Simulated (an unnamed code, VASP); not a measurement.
# Two plane-wave programs on Ir

```
CELL_PARAMETERS angstrom
2.70527 0.00000 0.00000
-1.35263 2.34283 0.00000
0.00000 0.00000 4.38624
ATOMIC_POSITIONS crystal
Ir 0.66667 0.33333 0.75000
Ir 0.33333 0.66667 0.25000
```

Alike in both runs: functional LDA; k mesh 18 × 18 × 10; occupations gaussian, width 0.1 eV; no spin polarisation.

The unnamed code relaxed the structure, and its values are those at the end. VASP's run is a single point on that final structure, the one shown.

|  | VASP | unnamed code |
| --- | --- | --- |
| version | VASP 6.6.1 | unnamed code |
| potentials or method | VASP PAW LDA potentials, release 64 (Ir_sv_GW) | scalar-relativistic, plane waves, PAW |
| plane-wave cutoff (eV) | 560 | 420 |
| valence electrons in the cell | 34 | 34 |

|  | VASP | unnamed code | unnamed code less VASP |
| --- | --- | --- | --- |
| gap on the k mesh at the Fermi level (eV) | none | none | - |
| pressure (GPa) | -0.4 | 0.0 | +0.37 |

LDA's correlation is that of Perdew and Zunger in VASP and of Perdew and Wang (1992) in the unnamed code. A gap of «none» marks a metal or a gap that the smearing closes.

Neither program's run includes spin-orbit coupling.

Run times:

|  | unnamed code | VASP |
| --- | --- | --- |
| wall time | 25 s | not given |
| run on | 1 thread | 1 core |
| processor | AMD EPYC 7R43 (Zen 3) | Intel Xeon 6975P-C (Granite Rapids) |
| launch command | `dft run input.yaml --threads 1 --pin off --max-ram 2048MiB --backend cpu --events-out ev --progress --plain --runs-dir out` | `mpirun -np 1 vasp_std > vasp.out` |

Each time is that of a single run on a host shared with other jobs, which can slow it. The unnamed code's time covers its whole relaxation, of 4 steps. The unnamed code was a development build. These times show the scale of the cost.
